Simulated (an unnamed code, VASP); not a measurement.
**One calculation of BeMo, two programs**

INCAR

```
ALGO = Fast
EDIFF = 1E-6
EDIFFG = -0.01
ENCUT = 600
GGA = PE
IBRION = 2
ISIF = 3
ISMEAR = 0
LASPH = T
LCHARG = F
LREAL = F
LWAVE = F
NELM = 80
NSW = 100
PREC = Accurate
SIGMA = 0.1
```

KPOINTS

```
k-points
0
Gamma
  18 18 10
```

The input POSCAR:

```
BeMo
1.0
    3.4093453466      0.0000000000      0.0000000000
   -1.7046726733      2.9525796804      0.0000000000
    0.0000000000      0.0000000000      4.8820540539
Be Mo
2 2
Direct
    0.0000000000      0.0000000000      0.0000000000
    0.0000000000      0.0000000000      0.5000000000
    0.6666666667      0.3333333333      0.7500000000
    0.3333333333      0.6666666667      0.2500000000
```

Input for the unnamed code:

```yaml
crystal:
  lattice:
    - [3.4093453466, 0.0, 0.0]
    - [-1.7046726733, 2.9525796804, 0.0]
    - [0.0, 0.0, 4.8820540539]
  atoms:
    - { symbol: Be, position: [0.0, 0.0, 0.0] }
    - { symbol: Be, position: [0.0, 0.0, 0.5] }
    - { symbol: Mo, position: [0.6666666667, 0.3333333333, 0.75] }
    - { symbol: Mo, position: [0.3333333333, 0.6666666667, 0.25] }
basis:
  ecutwfc: 420
kpoints:
  mp_grid: { grid: [18, 18, 10] }
hamiltonian:
  xc: pbe
scf:
  occupations: { method: gaussian, width: 0.1 }
output:
  forces: true
  stress: true
  eigenvalues: true
relax:
  adjacent_minimum: "off"
  f_tol: 0.01
  max_steps: 80
  cell: { stress_tol: 0.05 }
```

Alike in both runs: task relaxation of cell and atoms; functional PBE; k mesh 18 × 18 × 10; occupations gaussian, width 0.1 eV; no spin polarisation.

|  | VASP | unnamed code |
| --- | --- | --- |
| version | VASP 6.6.1 | unnamed code |
| potentials or method | VASP PAW PBE potentials, release 64 (Be, Mo_sv) | scalar-relativistic, plane waves, PAW |
| plane-wave cutoff (eV) | 600 | 420 |
| valence electrons in the cell | 32 | 32 |

VASP gave:

```
gap on the k mesh at the Fermi level, each at its own relaxed structure (eV)  : none
relaxed volume (Å³/atom)                                                      : 12.32
relaxed length of the cell vector where the two differ most in proportion (Å) : 4.864
```

Problem. Which values does the unnamed code return?

Solution. gap on the k mesh at the Fermi level, each at its own relaxed structure (eV): none; relaxed volume (Å³/atom): 12.30; relaxed length of the cell vector where the two differ most in proportion (Å): 4.861.

A gap of «none» marks a metal or a gap that the smearing closes.

Time and hardware:

|  | unnamed code | VASP |
| --- | --- | --- |
| wall time | 82 s | not given |
| run on | 1 thread | 1 core |
| processor | Arm Neoverse N1 | Intel Xeon 8259CL |
| launch command | `dft run input.yaml --threads 1 --pin off --max-ram 2560MiB --backend cpu --events-out ev --progress --plain --runs-dir out` | `mpirun -np 1 vasp_std > vasp.out` |

Each run was timed once on a shared host, so it is rough. The unnamed code's time covers its whole relaxation, of 4 steps. The unnamed code was a development build.
